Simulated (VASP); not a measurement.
## SmZn3I2: relaxation of cell and atoms with PBE

Crystal: SmZn3I2.

```xyz
6
Lattice="3.8221 0.0000 0.0000 0.0000 3.8221 0.0000 0.0000 0.0000 12.7766" Properties=species:S:1:pos:R:3 pbc="T T T"
Sm    1.9111    1.9111    6.3883
Zn    0.0000    0.0000    0.0000
Zn    0.0000    0.0000    9.1295
Zn    0.0000    0.0000    3.6470
I     1.9111    1.9111   10.8264
I     1.9111    1.9111    1.9502
```

The cell was generated, and may not be a known phase.

```yaml
Program: VASP 6.6.1
Task: relaxation of cell and atoms
Functional: PBE
Potentials_or_basis: VASP PAW PBE potentials, release 64 (Sm_3, Zn, I), 4f in core
Cutoff: 500 eV
k_mesh: 4 × 4 × 2
Occupations: gaussian, width 0.2 eV
Spin: no spin polarisation
Dipole_correction: no
Further_INCAR_settings: ALGO = Normal; EDIFF = 1e-07; IBRION = 2; EDIFFG = -0.08; NSW = 36; ISIF = 3
```

```json
{
  "Relaxed volume": "31.09 Å³/atom",
  "Relaxed cell": "a = 3.834 Å, b = 3.834 Å, c = 12.692 Å, α = 90.00°, β = 90.00°, γ = 90.00°",
  "Space group after relaxing (to 0.1 Å)": "P4/mmm (No. 123)",
  "Pressure after relaxing": "0.1 GPa",
  "Largest force after relaxing": "0.070 eV/Å",
  "Band gap on the k mesh": "zero (an odd number of electrons rules out a gap without spin polarisation)"
}
```

Forces in eV/Å, atoms in the order of the input:
```
Sm   0.000  0.000  0.000
Zn   0.000  0.000  0.000
Zn   0.000  0.000  0.070
Zn   0.000  0.000 -0.070
I    0.000  0.000 -0.024
I    0.000  0.000  0.024
```

Stress tensor (GPa, compression positive):
```
 0.10  0.00  0.00
 0.00  0.10  0.00
 0.00  0.00 -0.05
```

Final structure:
```
Sm Zn I
1.0
     3.83389    0.00000    0.00000
     0.00000    3.83389    0.00000
     0.00000    0.00000   12.69248
Sm Zn I
1 3 2
Direct
  0.50000 0.50000 0.50000
  0.00000 0.00000 0.00000
  0.00000 0.00000 0.63811
  0.00000 0.00000 0.36189
  0.50000 0.50000 0.75951
  0.50000 0.50000 0.24049
```

Levels at points of the mesh, in eV from the Fermi level:
| k point | band 28 | band 29 | band 30 | band 31 | band 32 | band 33 | band 34 | band 35 |
| --- | --- | --- | --- | --- | --- | --- | --- | --- |
| (0.00, 0.00, 0.00) | -1.85 | -1.85 | -0.97 | -0.23 | 1.33 | 2.15 | 2.15 | 2.93 |
| (0.50, 0.00, 0.00) | -1.26 | -1.21 | -1.19 | -1.06 | 1.22 | 1.48 | 2.66 | 2.91 |
| (0.50, 0.50, 0.00) | -2.47 | -1.94 | -0.40 | -0.11 | -0.11 | 0.65 | 1.20 | 1.20 |
| (0.00, 0.00, 0.50) | -1.84 | -1.84 | -0.24 | -0.23 | 0.93 | 2.14 | 2.14 | 2.44 |
| (0.50, 0.00, 0.50) | -1.26 | -1.21 | -1.02 | -0.94 | 1.22 | 1.52 | 2.86 | 2.91 |
| (0.50, 0.50, 0.50) | -2.50 | -1.96 | -0.17 | -0.16 | -0.16 | 0.31 | 1.35 | 1.35 |

Wall time 21 min on 1 thread of Intel(R) Xeon(R) 6975P-C (Granite Rapids) (shared host), peak memory 0.32 GiB.

Caveat: the k points lie up to 0.41 Å⁻¹ apart in the final cell, too coarse for converged energies and pressures of a metal; spin-orbit coupling is left out, which moves the levels of the heavy elements; the 4f electrons are frozen in the core, so they carry no moment and show no levels; the run has no spin polarisation; the relaxation stopped at a loose force limit of 0.08 eV/Å, so its end isn't a converged minimum. Spin polarisation is off, so any magnetic state and its effect on volume and gap are missing.
